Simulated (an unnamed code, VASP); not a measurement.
SnO2 in VASP and in the unnamed code

File POSCAR:

```
SnO2
1.0
    3.0620983350      0.0000000000      0.0000000000
   -1.5310491675      2.6518549470      0.0000000000
    0.0000000000      0.0000000000     28.8864204808
Sn O
1 2
Direct
    0.3333333333      0.6666666667      0.3115650832
    0.6666666667      0.3333333333      0.3533667906
    0.6666666667      0.3333333333      0.2697633758
```

INCAR.step1

```
PREC     = Accurate       # precision mode
ENCUT    = 520            # plane-wave cutoff, eV
EDIFF    = 1E-5           # SCF threshold, eV
ISMEAR   = 0              # smearing method
SIGMA    = 0.01           # smearing width, eV
LREAL    = False          # projectors in reciprocal space
LASPH    = True           # aspherical terms in the spheres
NELM     = 100            # most SCF steps
ALGO     = Normal         # electronic algorithm
ISIF     = 2              # what is computed and relaxed
LWAVE    = True           # write WAVECAR
LCHARG   = False          # write CHGCAR
LDIPOL   = True         
IDIPOL   = 3            
DIPOL    = 0.5 0.5 0.312
NBANDS   = 20             # bands
GGA      = PE             # functional
```

Contents of INCAR.step2:

```
PREC     = Accurate       # precision mode
ENCUT    = 520            # plane-wave cutoff, eV
EDIFF    = 1E-6           # SCF threshold, eV
ISMEAR   = 0              # smearing method
SIGMA    = 0.01           # smearing width, eV
LREAL    = False          # projectors in reciprocal space
LASPH    = True           # aspherical terms in the spheres
NELM     = 100            # most SCF steps
ALGO     = Normal         # electronic algorithm
ISIF     = 2              # what is computed and relaxed
LWAVE    = False          # write WAVECAR
LCHARG   = False          # write CHGCAR
LDIPOL   = True         
IDIPOL   = 3            
DIPOL    = 0.5 0.5 0.312
GGA      = PE             # functional
LHFCALC  = True           # exact exchange
HFSCREEN = 0.2079         # screening, 1/A
PRECFOCK = Normal       
NBANDS   = 20             # bands
ISTART   = 1
```

KPOINTS

```
Automatic mesh
0
Gamma
  6 6 1
```

Input for the unnamed code:

```yaml
crystal:
  lattice:
    - [3.062098335, 0.0, 0.0]
    - [-1.5310491675, 2.651854947, 0.0]
    - [0.0, 0.0, 28.8864204808]
  atoms:
    - { symbol: Sn, position: [0.3333333333, 0.6666666667, 0.3115650832] }
    - { symbol: O, position: [0.6666666667, 0.3333333333, 0.3533667906] }
    - { symbol: O, position: [0.6666666667, 0.3333333333, 0.2697633758] }
  periodic: [true, true, false]
kpoints:
  mp_grid: { grid: [6, 6, 1] }
  band_path:
    path: [[0.0, 0.0, 0.0], [0.5, 0.0, 0.0], [0.3333333333, 0.3333333333, 0.0]]
    npoints: 1
hamiltonian:
  xc: hse06
scf:
  occupations: { method: fixed }
  n_extra_bands: 4
output:
  forces: true
  stress: true
  eigenvalues: true
  write_density: true
  write_potential: true
  elf: true
  volumetric_format: npy
```

Alike in both runs: task single point; functional HSE06; k mesh 6 × 6 × 1; no spin polarisation.

```csv
,VASP,unnamed code
version,VASP 6.6.1,unnamed code
potentials or method,"VASP PAW PBE potentials, release 64 (Sn_d, O)","plane waves, PAW"
plane-wave cutoff (eV),520,420
occupations,"gaussian, width 0.01 eV",fixed
valence electrons in the cell,26,26
```

```csv
,VASP,unnamed code,unnamed code less VASP
gap on the k mesh at the Fermi level (eV),1.94,1.97,+0.035
rms of the force components (eV/Å),0.130,0.166,+0.0365
```

Atom by atom the forces differ by 0.037 eV/Å (rms over components). The unnamed code's warnings: stress exchange threshold loose, stress scf threshold loose, xc potential rough in thin density.

Run times:

- unnamed code: 44 s of wall time on 4 threads of an Intel Xeon Platinum 8375C (Ice Lake), started by `dft run input.yaml --threads 4 --pin off --max-ram 5529MiB --backend cpu --events-out ev --progress --plain --runs-dir out`.

Each time is that of a single run on a shared host, so it is rough. A run may also have computed things that aren't shown. The unnamed code was a development build.
